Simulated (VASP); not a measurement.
A run of VASP 6.6.1:

The input INCAR:

```
SYSTEM = In
PREC = Accurate ; ENCUT = 400
EDIFF = 1E-6 ; ISMEAR = 0
SIGMA = 0.1 ; LREAL = .False.
LASPH = .True. ; NELM = 120
ALGO = Normal ; ISIF = 2
LWAVE = .False. ; LCHARG = .True.
GGA = PS ; LELF = .True.
LVHAR = .True. ; NBANDS = 12
GGA_COMPAT = .False.
```

The input KPOINTS:

```
regular mesh
0
Gamma
  12 12 12
  0 0 0
```

The input POSCAR:

```
In
1.0
    1.6915399217      0.9766110291      6.5241394560
   -1.6915399217      0.9766110291      6.5241394560
    0.0000000000     -1.9532220582      6.5241394560
In
1
Direct
    0.5000000000      0.5000000000      0.5000000000
```

Potentials or basis: VASP PAW PBE potentials, release 64 (In_d).

Run with:

```bash
$ cat potpaw_PBE.64/In_d/POTCAR > POTCAR
$ mpirun -np 1 vasp_std > vasp.out
```

Hardware: 1 thread of Intel(R) Xeon(R) Processor (Emerald Rapids), with other jobs on the host.

Q: How long does it take, and how much memory?

A: Wall time 4.1 min on 1 thread of Intel(R) Xeon(R) Processor (Emerald Rapids), with other jobs on the host, peak memory 0.37 GiB. Counts: scf iterations 13, k points 189.
